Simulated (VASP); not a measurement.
# FeO (R-3m) in VASP: notebook

FeO is run at these levels: PBEsol+U; tasks: single point.

All numbers are computed with VASP 6.6.1; they aren't measurements. Logs are shortened: lines on timing, memory, paths and dates and some standing lists are left out, and cuts for length are marked.

## (1) The cell of the first run

Symmetry: R-3m, No. 166, trigonal system. Conventional cell: a = 3.035 Å, b = 3.035 Å, c = 7.547 Å, α = 90.00°, β = 90.00°, γ = 120.00°. Within 2.9 Å of Fe (site symmetry -3m) lie 6 O at 2.16 Å. O (site symmetry -3m) has 6 Fe at 2.16 Å within 2.9 Å.

## (2) Single point, PBEsol+U, collinear spin, ferromagnetic start

INCAR

```
PREC = Accurate
ENCUT = 600
EDIFF = 1E-6
ISMEAR = 0
SIGMA = 0.05
LREAL = F
LASPH = T
NELM = 200
ALGO = Normal
ISIF = 2
LWAVE = F
LCHARG = F
ISPIN = 2
MAGMOM = 4 0
LORBIT = 11
LMAXMIX = 4
LDAU = T
LDAUTYPE = 2
LDAUL = 2 -1
LDAUU = 7 0
LDAUJ = 0 0
LDAUPRINT = 1
GGA = PS
NBANDS = 18
GGA_COMPAT = F
```

KPOINTS

```
Automatic mesh
0
Gamma
  8 8 8
```

POSCAR

```
FeO
1.0
    1.5176821100      0.8762341800      2.5157945800
   -1.5176821100      0.8762341800      2.5157945800
    0.0000000000     -1.7524683500      2.5157945800
Fe O
1 1
Direct
    0.0000000000      0.0000000000      0.0000000000
    0.5000000000      0.5000000000      0.5000000000
```

Potentials or basis: VASP PAW PBE potentials, release 64 (Fe, O).

On the command line:

```console
> cat potpaw_PBE.64/Fe/POTCAR potpaw_PBE.64/O/POTCAR > POTCAR
> mpirun -np 1 vasp_std > vasp.out
```

OUTCAR:

```text
PREC = Accurate
   ENCUT = 600
   EDIFF = 1E-6
   ISMEAR = 0
   LREAL = F
   LASPH = T
   NELM = 200
   ISIF = 2
   ISPIN = 2
   LORBIT = 11
   GGA = PS

 ion  position               nearest neighbor table
   1  0.000  0.000  0.000-   2 2.16   2 2.16   2 2.16   2 2.16   2 2.16   2 2.16
   2  0.500  0.500  0.500-   1 2.16   1 2.16   1 2.16   1 2.16   1 2.16   1 2.16

  LATTYP: Found a trigonal (rhomboedric) cell.
 ALAT       =     3.0660019070
 COS(alpha) =     0.5099427872

  Lattice vectors:

 A1 = (   1.5176821100,   0.8762341800,   2.5157945800)
 A2 = (  -1.5176821100,   0.8762341800,   2.5157945800)
 A3 = (   0.0000000000,  -1.7524683500,   2.5157945800)

Analysis of symmetry for initial positions (statically):
=====================================================================
 Subroutine PRICEL returns:
 Original cell was already a primitive cell.

 Routine SETGRP: Setting up the symmetry group for a
 trigonal (rhombohedral) supercell.

 Subroutine GETGRP returns: Found 12 space group operations
 (whereof 12 operations were pure point group operations)
 out of a pool of 12 trial point group operations.

The static configuration has the point symmetry D_3d.

Analysis of symmetry for dynamics (positions and initial velocities):
=====================================================================
 Subroutine PRICEL returns:
 Original cell was already a primitive cell.

 Routine SETGRP: Setting up the symmetry group for a
 trigonal (rhombohedral) supercell.

 Subroutine GETGRP returns: Found 12 space group operations
 (whereof 12 operations were pure point group operations)
 out of a pool of 12 trial point group operations.

The dynamic configuration has the point symmetry D_3d.

Analysis of structural, dynamic, and magnetic symmetry:
=====================================================================
 Subroutine PRICEL returns:
 Original cell was already a primitive cell.

 Routine SETGRP: Setting up the symmetry group for a
 trigonal (rhombohedral) supercell.

 Subroutine GETGRP returns: Found 12 space group operations
 (whereof 12 operations were pure point group operations)
 out of a pool of 12 trial point group operations.

The overall configuration has the point symmetry D_3d.

 Subroutine INISYM returns: Found 12 space group operations
 (whereof 12 operations are pure point group operations),
 and found     1 'primitive' translations

----------------------------------------------------------------------------------------

                                     Primitive cell

  volume of cell :      20.0737

  direct lattice vectors                    reciprocal lattice vectors
     1.517682110  0.876234180  2.515794580     0.329449755  0.190207905  0.132496244
    -1.517682110  0.876234180  2.515794580    -0.329449755  0.190207905  0.132496244
     0.000000000 -1.752468350  2.515794580     0.000000000 -0.380415809  0.132496245

  length of vectors
     3.066001907  3.066001907  3.066001906     0.402829298  0.402829298  0.402829297

  position of ions in fractional coordinates (direct lattice)
     0.000000000  0.000000000  0.000000000
     0.500000000  0.500000000  0.500000000

  ion indices of the primitive-cell ions
   primitive index   ion index
                 1           1
                 2           2

----------------------------------------------------------------------------------------

 KPOINTS: Automatic mesh

Automatic generation of k-mesh.
 Grid dimensions read from file:
 generate k-points for:    8    8    8

 Generating k-lattice:

  Cartesian coordinates                     Fractional coordinates (reciprocal lattice)
     0.041181219  0.023775988  0.016562031     0.125000000  0.000000000 -0.000000000
    -0.041181219  0.023775988  0.016562031     0.000000000  0.125000000 -0.000000000
     0.000000000 -0.047551976  0.016562031     0.000000000  0.000000000  0.125000000

  Length of vectors
     0.050353662  0.050353662  0.050353662

  Shift w.r.t. Gamma in fractional coordinates (k-lattice)
     0.000000000  0.000000000  0.000000000

 Subroutine IBZKPT returns following result:
 ===========================================

 Found     65 irreducible k-points:

 Following reciprocal coordinates:
            Coordinates               Weight
  0.000000  0.000000  0.000000      1.000000
  0.125000  0.000000 -0.000000      6.000000
  0.250000  0.000000 -0.000000      6.000000
  0.375000 -0.000000 -0.000000      6.000000
  0.500000  0.000000 -0.000000      3.000000
  0.125000  0.125000 -0.000000      6.000000
[... 16 lines left out ...]
  0.250000  0.125000  0.125000      6.000000
  0.375000  0.125000  0.125000      6.000000
 [... further k-points ...]
   k-points           NKPTS =     65   k-points in BZ     NKDIM =     65   number of bands    NBANDS=     18
   number of dos      NEDOS =    301   number of ions     NIONS =      2
   total plane-waves  NPLWV =  13824
   dimension x,y,z NGX =    24 NGY =   24 NGZ =   24
   dimension x,y,z NGXF=    48 NGYF=   48 NGZF=   48
   ions per type =               1   1
   NGX,Y,Z   is equivalent  to a cutoff of  13.01, 13.01, 13.01 a.u.
   NGXF,Y,Z  is equivalent  to a cutoff of  26.03, 26.03, 26.03 a.u.
 SYSTEM =  unknown system
   PREC   = accura    normal or accurate (medium, high low for compatibility)
   ISTART =      0    job   : 0-new  1-cont  2-samecut
   ICHARG =      2    charge: 1-file 2-atom 10-const
   ISPIN  =      2    spin polarized calculation?
   LNONCOLLINEAR =      F non collinear calculations
   LSORBIT =      F    spin-orbit coupling
   LASPH  =      T    aspherical Exc in radial PAW
   ENCUT  =  600.0 eV  44.10 Ry    6.64 a.u.   6.12  6.12  6.12*2*pi/ulx,y,z
   NELM   =    200;   NELMIN=  2; NELMDL= -5     # of ELM steps
   EDIFF  = 0.1E-05   stopping-criterion for ELM
   LREAL  =      F    real-space projection
   EDIFFG = 0.1E-04   stopping-criterion for IOM
   NSW    =      0    number of steps for IOM
   IBRION =     -1    ionic relax: 0-MD 1-quasi-New 2-CG
   NFREE  =      0    steps in history (QN), initial steepest desc. (CG)
   ISIF   =      2    stress and relaxation
   ISYM   =      2    0-nonsym 1-usesym 2-fastsym
   POTIM  = 0.5000    time-step for ionic-motion
   TEBEG  =    0.0;   TEEND  =   0.0 temperature during run
   PSTRESS=    0.0 pullay stress
   NELECT =      14.0000    total number of electrons
   NUPDOWN=      -1.0000    fix difference up-down
   EMIN   =  10.00;   EMAX   =-10.00  energy-range for DOS
   EFERMI =   0.00;   METHOD = LEGACY
   ISMEAR =     0;   SIGMA  =   0.05  broadening in eV -4-tet -1-fermi 0-gaus
   EFERMI_NEDOS =   21; number of points for ismear=-14 and -15
   IALGO  =     38    algorithm
   IMIX   =      4    mixing-type and parameters
     AMIX     =   0.40;   BMIX     =  1.00
     AMIX_MAG =   1.60;   BMIX_MAG =  1.00
  volume/ion in A,a.u.               =      10.04        67.73
  Fermi-wavevector in a.u.,A,eV,Ry     =   1.451805  2.743514 28.677524  2.107739
  Thomas-Fermi vector in A             =   2.569260
   LORBIT       =     11    0 simple, 1 ext, 2 COOP (PROOUT), +10 PAW based schemes
 LDA+U is selected, type is set to LDAUTYPE =  2
   angular momentum for each species LDAUL =     2   -1
   U (eV)           for each species LDAUU =   7.0  0.0
   J (eV)           for each species LDAUJ =   0.0  0.0
   GGA     = PS    functional components
   LHFCALC =     F    Hartree Fock is set to
   AEXX    =    0.0000 exact exchange contribution
   IVDW    =     0    specifies the selected vdW correction
   LEPSILON=     F    determine dielectric tensor
   LRPA    =     F    only Hartree local field effects (RPA)
 spin polarized calculation
 Gauss-broadening in eV      SIGMA  =   0.05
  energy-cutoff  :      600.00
  volume of cell :       20.07
 maximum number of plane-waves:       686
   NGX = 13   NGY = 13   NGZ = 13

atom =   1  type =  1  l = 2

 onsite density matrix

spin component  1

  0.9999  0.0000 -0.0000 -0.0273 -0.0000
  0.0000  1.0202  0.0000 -0.0000 -0.0273
 -0.0000  0.0000  0.9811  0.0000  0.0000
 -0.0273 -0.0000  0.0000  1.0202 -0.0000
 -0.0000 -0.0273  0.0000 -0.0000  0.9999

spin component  2

  0.2382 -0.0000 -0.0000  0.1007 -0.0000
 -0.0000  0.1564  0.0000  0.0000  0.1007
 -0.0000  0.0000  0.3070 -0.0000  0.0000
  0.1007  0.0000 -0.0000  0.1564  0.0000
 -0.0000  0.1007  0.0000  0.0000  0.2382

 occupancies and eigenvectors

  o =  0.0886  v =  0.0000  0.0000  0.0000  0.0000  0.0000 -0.5584 -0.0000  0.0000  0.8296  0.0000      0.0000  0.0000  0.0000  0.0000  0.0000  0.0000  0.0000  0.0000  0.0000  0.0000
  o =  0.0886  v =  0.0000  0.0000  0.0000  0.0000  0.0000  0.0000 -0.8296  0.0000 -0.0000  0.5584      0.0000  0.0000  0.0000  0.0000  0.0000  0.0000  0.0000  0.0000  0.0000  0.0000
  o =  0.3060  v =  0.0000  0.0000  0.0000  0.0000  0.0000  0.0000  0.5584 -0.0000  0.0000  0.8296      0.0000  0.0000  0.0000  0.0000  0.0000  0.0000  0.0000  0.0000  0.0000  0.0000
  o =  0.3060  v =  0.0000  0.0000  0.0000  0.0000  0.0000  0.8296 -0.0000  0.0000  0.5584 -0.0000      0.0000  0.0000  0.0000  0.0000  0.0000  0.0000  0.0000  0.0000  0.0000  0.0000
  o =  0.3070  v =  0.0000  0.0000  0.0000  0.0000  0.0000  0.0000 -0.0000 -1.0000  0.0000 -0.0000      0.0000  0.0000  0.0000  0.0000  0.0000  0.0000  0.0000  0.0000  0.0000  0.0000
  o =  0.9809  v =  0.0000  0.5704 -0.0000  0.0000  0.8213  0.0000  0.0000  0.0000  0.0000  0.0000      0.0000  0.0000  0.0000  0.0000  0.0000  0.0000  0.0000  0.0000  0.0000  0.0000
  o =  0.9809  v = -0.8213  0.0000 -0.0000 -0.5704 -0.0000  0.0000  0.0000  0.0000  0.0000  0.0000      0.0000  0.0000  0.0000  0.0000  0.0000  0.0000  0.0000  0.0000  0.0000  0.0000
  o =  0.9811  v =  0.0000  0.0000  1.0000  0.0000  0.0000  0.0000  0.0000  0.0000  0.0000  0.0000      0.0000  0.0000  0.0000  0.0000  0.0000  0.0000  0.0000  0.0000  0.0000  0.0000
  o =  1.0392  v = -0.5704 -0.0000  0.0000  0.8213  0.0000  0.0000  0.0000  0.0000  0.0000  0.0000      0.0000  0.0000  0.0000  0.0000  0.0000  0.0000  0.0000  0.0000  0.0000  0.0000
  o =  1.0392  v =  0.0000 -0.8213  0.0000 -0.0000  0.5704  0.0000  0.0000  0.0000  0.0000  0.0000      0.0000  0.0000  0.0000  0.0000  0.0000  0.0000  0.0000  0.0000  0.0000  0.0000

 number of electron      13.9999999 magnetization       4.0039358

 Free energy of the ion-electron system (eV)
  ---------------------------------------------------
  ext. energy  EPLUGINS =         0.00000000
  ---------------------------------------------------
  free energy    TOTEN  =       -12.58796877 eV

  energy without entropy =      -12.58659813  energy(sigma->0) =      -12.58728345

 E-fermi :   6.9628     XC(G=0): -12.3829

 val. band max:        6.9305381124   @ k =  -0.3750   0.3750   0.2500
 cond. band min:       6.9658766118   @ k =  -0.3750   0.2500  -0.0000
 fundamental gap:      0.0353384994
 Fermi energy:         6.9627770607

 spin component 1

 k-point     1 :       0.0000    0.0000    0.0000
  band No.  band energies     occupation
      1     -14.3006      1.00000
      2      -1.8152      1.00000
      3      -1.8152      1.00000
      4      -1.5189      1.00000
      5      -1.4690      1.00000
      6      -1.4690      1.00000
[... 10 lines left out ...]
     17      26.1898      0.00000
     18      26.4627      0.00000
[... 466 lines left out ...]
      2      -2.9355      1.00000
      3      -2.8845      1.00000
      4      -2.1951      1.00000
      5      -1.1251      1.00000
      6      -1.0962      1.00000
[... 10 lines left out ...]
     17      30.7007      0.00000
     18      31.7474      0.00000

 [... further k-points ...]

 spin component 2

 k-point     1 :       0.0000    0.0000    0.0000
  band No.  band energies     occupation
      1     -14.0001      1.00000
      2       2.8237      1.00000
      3       2.9243      1.00000
      4       2.9243      1.00000
      5       6.1620      1.00000
      6       6.2695      1.00000
[... 10 lines left out ...]
     17      28.1184      0.00000
     18      32.7355      0.00000
[... 466 lines left out ...]
      2      -0.4380      1.00000
      3       1.5511      1.00000
      4       1.9459      1.00000
      5       6.8120      0.99999
      6       6.8667      0.99671
[... 10 lines left out ...]
     17      32.9769      0.00000
     18      34.6496      0.00000

 [... further k-points ...]

------------------------ aborting loop because EDIFF is reached ----------------------------------------

  FORCE on cell =-STRESS in cart. coord.  units (eV):
  Direction    XX          YY          ZZ          XY          YZ          ZX
  --------------------------------------------------------------------------------------
  -------------------------------------------------------------------------------------
  Total       -1.2712416     -1.2712416     -1.4337375      0.0000000     -0.0000000      0.0000000
  in kB     -101.4638278   -101.4638283   -114.4334020      0.0000000     -0.0000002      0.0000000
  external PRESSURE =    -105.7870193 kB  Pullay stress =       0.0000000 kB

 VOLUME and BASIS-vectors are now :
 -----------------------------------------------------------------------------
  energy-cutoff  :      600.00
  volume of cell :       20.07
      direct lattice vectors                 reciprocal lattice vectors
     1.517682110  0.876234180  2.515794580     0.329449755  0.190207905  0.132496244
    -1.517682110  0.876234180  2.515794580    -0.329449755  0.190207905  0.132496244
     0.000000000 -1.752468350  2.515794580     0.000000000 -0.380415809  0.132496245

 POSITION                                       TOTAL-FORCE (eV/Angst)
 -----------------------------------------------------------------------------------
      0.00000      0.00000      0.00000         0.000000      0.000000      0.000000
      0.00000      0.00000      3.77369        -0.000000     -0.000000      0.000000
 -----------------------------------------------------------------------------------
    total drift:                               -0.000000      0.000000     -0.000000

  FREE ENERGIE OF THE ION-ELECTRON SYSTEM (eV)
  ---------------------------------------------------
  free  energy   TOTEN  =       -12.5879687675 eV

  energy  without entropy=      -12.5865981315  energy(sigma->0) =      -12.58728345

 total charge

# of ion       s       p       d       tot
------------------------------------------
    1        0.301   0.376   6.092   6.769
    2        1.542   3.447   0.000   4.989
--------------------------------------------------
tot          1.843   3.823   6.092  11.758

 magnetization (x)

# of ion       s       p       d       tot
------------------------------------------
    1        0.024   0.019   3.916   3.959
    2        0.015   0.122   0.000   0.136
--------------------------------------------------
tot          0.039   0.141   3.916   4.096
```

It took 41 s on 1 thread of Intel Xeon 8481C, shared host; peak memory 0.18 GiB.

What came out:

```
Free energy                                           : -12.5880 eV
Pressure                                              : -10.6 GPa
Band gap on the k mesh                                : zero (filled and empty bands overlap)
Net moment                                            : 4.00 μB per cell
Site moments                                          : Fe +3.96; O +0.14 μB
Valence electrons inside the program's atomic spheres : Fe 6.77; O 4.99
```

Stress tensor (GPa, compression positive):
```
-10.15   0.00   0.00
  0.00 -10.15   0.00
  0.00   0.00 -11.44
```

Eigenvalues of the final occupation matrices:
```tsv
site	spin	trace	eigenvalues
site 1 d	1	5.02	0.98 0.98 0.98 1.04 1.04
site 1 d	2	1.10	0.09 0.09 0.31 0.31 0.31
```

Caveat: the cell stands under tension; the PAW data sets were made with another functional, which shifts forces and pressure a little; a cell with one magnetic atom can't hold antiferromagnetic order, which such compounds often take. The state reached can hang on the start; a lower one may exist.

(Continued in part 2 of 2.)

The gap in the log of VASP goes by the Fermi energy; the results here count the filled bands.